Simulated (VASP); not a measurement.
The system is SnBr3.

```
CELL_PARAMETERS angstrom
4.05654 0.00000 0.00000
0.00000 4.05654 0.00000
0.00000 0.00000 7.83378
ATOMIC_POSITIONS crystal
Sn 0.00000 0.00000 0.00000
Br 0.50000 0.50000 0.23654
Br 0.50000 0.50000 0.76346
Br 0.00000 0.00000 0.50000
```

The cell was generated, and may not be a known phase.

```yaml
Program: VASP 6.6.1
Task: relaxation of cell and atoms
Functional: PBE
Potentials_or_basis: VASP PAW PBE potentials, release 64 (Sn_d, Br)
Cutoff: 500 eV
k_mesh: 5 × 5 × 3
Occupations: gaussian, width 0.2 eV
Spin: no spin polarisation
```

At the start: pressure -3.4 GPa; volume 32.23 Å³/atom.

Problem. How do energy, volume and symmetry change on relaxing?

Solution. Over 20 steps the energy falls by 138.5 meV/atom and the volume is 32.45 Å³/atom (+0.7 %); space group P4/mmm (No. 123, to 0.1 Å) before and after.

Step by step:
| step | energy change (eV) | largest force (eV/Å) | pressure (GPa) | volume (Å³) |
| --- | --- | --- | --- | --- |
| 1 | 0.0000 | 0.8793 | -3.41 | 128.91 |
| 2 | -0.2502 | 0.5855 | -1.18 | 116.55 |
| 3 | -0.2839 | 0.3830 | 0.43 | 111.01 |
| 4 | -0.3009 | 0.2920 | 0.36 | 111.81 |
| 5 | -0.3272 | 0.0199 | 0.27 | 114.22 |
| 6 | -0.3281 | 0.0398 | 0.26 | 114.75 |
| 7 | -0.3386 | 0.0189 | -0.16 | 116.68 |
| 8 | -0.3515 | 0.1658 | -1.03 | 121.33 |
| 9 | -0.3553 | 0.1729 | -1.03 | 121.51 |
| 10 | -0.3671 | 0.1950 | -1.06 | 122.02 |
| 11 | -0.3922 | 0.2405 | -1.11 | 122.96 |
| 12 | -0.4402 | 0.3377 | -1.13 | 124.57 |
| 13 | -0.4910 | 0.5141 | -0.95 | 126.69 |
| 14 | -0.4875 | 0.4706 | -1.02 | 126.31 |
| 15 | -0.5183 | 0.3323 | -0.19 | 123.94 |
| 16 | -0.5241 | 0.2359 | 0.39 | 122.52 |
| 17 | -0.5341 | 0.1741 | 0.39 | 123.41 |
| 18 | -0.5489 | 0.0225 | 0.40 | 126.12 |
| 19 | -0.5491 | 0.0511 | 0.41 | 126.50 |
| 20 | -0.5542 | 0.0434 | -0.15 | 129.80 |

Final structure:
```
Sn Br
1.0
     3.64633    0.00000    0.00000
     0.00000    3.64633    0.00000
     0.00000    0.00000    9.76230
Sn Br
1 3
Direct
  0.00000 0.00000 0.00000
  0.50000 0.50000 0.18137
  0.50000 0.50000 0.81863
  0.00000 0.00000 0.50000
```

Caveat: a cell axis changed by over 15 % at a fixed basis, so the end point is rough; this functional lacks dispersion, which binds layers or chains, so the pressure and a relaxed spacing across them are unreliable; an odd number of electrons without spin polarisation forces a metal; a magnetic or distorted state may lie lower; the relaxation stopped at a loose force limit of 0.08 eV/Å, so its end isn't a converged minimum.

The PBE cell relaxation behind this (4 atoms in its input) took 10 min (wall time) on one MPI rank of Intel Xeon 8481C. The command was `mpirun -np 1 vasp_std > vasp.out`. The host was shared with other jobs.
